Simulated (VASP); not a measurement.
Runs of VASP 6.6.1 on GaSb3. The structure is that of space group Pm-3m (No. 221), or close to it. The cells are those of the table. 

```csv
task,cell,gap on the mesh (eV),pressure (GPa)
single point,"a = 4.122 Å, 4 atoms",none,46.5
relaxation of cell and atoms,"relaxed to 15 GPa from a = 4.700 Å, 4 atoms",none,15.0
single point,"a = 4.216 Å, 4 atoms",none,(a)
relaxation of cell and atoms,"relaxed from a = 4.700 Å, 4 atoms",none,0.0
relaxation of cell and atoms,"relaxed to 45 GPa from a = 4.700 Å, 4 atoms",none,45.0
```

Alike in all rows: level LDA; potentials or basis VASP PAW LDA potentials, release 64 (Ga_d, Sb); no spin polarisation; k mesh 4 × 4 × 4; cutoff (eV) 500; smearing gaussian 0.02 eV.

Question: Estimate the missing entries.

Answer: (a) 31.0.

Caveats: some runs use coarse meshes; spin-orbit coupling is left out, which moves the levels of the heavy elements; the cell is relaxed towards a set pressure, so the run minimises the enthalpy, not the energy (at least some runs).

A k mesh can miss the band edges, and the runs leave out spin-orbit coupling on Ga, Sb.

A gap of «none» marks levels without a gap at the run's occupations.

Wall times with 4 atoms in the input: LDA single point (2 runs), 9.5 to 11 s each; LDA cell relaxation (3 runs), 23 s to 3.9 min each. They ran on one MPI rank of Intel Xeon (Emerald Rapids) or Intel Xeon 8481C. Launch command: `mpirun -np 1 vasp_std > vasp.out`. This isn't a like-for-like benchmark. The hosts were shared, so the times are rough.
